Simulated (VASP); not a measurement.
Runs of VASP 6.6.1 on NiO. The structure is that of space group Fm-3m (No. 225), or close to it. The cells are those of the table. 

| task | cell | gap on the mesh (eV) | pressure (GPa) | moment (μB) |
| --- | --- | --- | --- | --- |
| single point | a = 2.996 Å, angles 60.0°, 2 atoms | none | (a) | 1.81 |
| single point | a = 2.987, b = 2.987, c = 2.958 Å, angles 60.3, 60.3, 59.3°, 2 atoms | none | 0.4 | (c) |
| single point | a = 3.016 Å, angles 60.0°, 2 atoms | none | (b) | (d) |
| single point | a = 2.972, b = 2.972, c = 2.958 Å, angles 60.2, 60.2, 59.7°, 2 atoms | none | 1.9 | 1.74 |
| electric field gradients | a = 2.897 Å, angles 60.0°, 2 atoms | none | 16.5 | 1.50 |
| single point | a = 3.002, b = 3.002, c = 2.958 Å, angles 60.5, 60.5, 59.0°, 2 atoms | none | -1.1 | 1.78 |
| electric field gradients | a = 2.918 Å, angles 60.0°, 2 atoms | none | 11.9 | 1.59 |
| electric field gradients | a = 3.002, b = 3.002, c = 2.958 Å, angles 60.5, 60.5, 59.0°, 2 atoms | none | -1.1 | 1.78 |

Alike in all rows: level PBE; potentials or basis VASP PAW PBE potentials, release 64 (Ni, O); spin collinear, ferromagnetic start; k mesh 17 × 17 × 17; cutoff (eV) 520; smearing fermi-dirac 0.03 eV.

Problem. Estimate the missing entries.

Solution. (a) -2.8; (b) -5.7; (c) 1.76; (d) 1.85.

Caveats: a cell with one magnetic atom can't hold antiferromagnetic order, which such compounds often take; semilocal functionals often make such compounds metallic where correlation or magnetic order opens a gap, which also shifts bond lengths; the cell stands under pressure (at least some runs); the cell stands under tension (at least some runs).

A gap of «none» marks levels without a gap at the run's occupations.

Time and hardware: 8 timed runs behind this (inputs of 2 atoms) needed 44 s to 8.1 min of wall time each (median 77 s), on one MPI rank of Intel Xeon 6975P-C (Granite Rapids) or Intel Xeon 8259CL. Launch command: `mpirun -np 1 vasp_std > vasp.out`. The hosts were shared, so the times are rough.
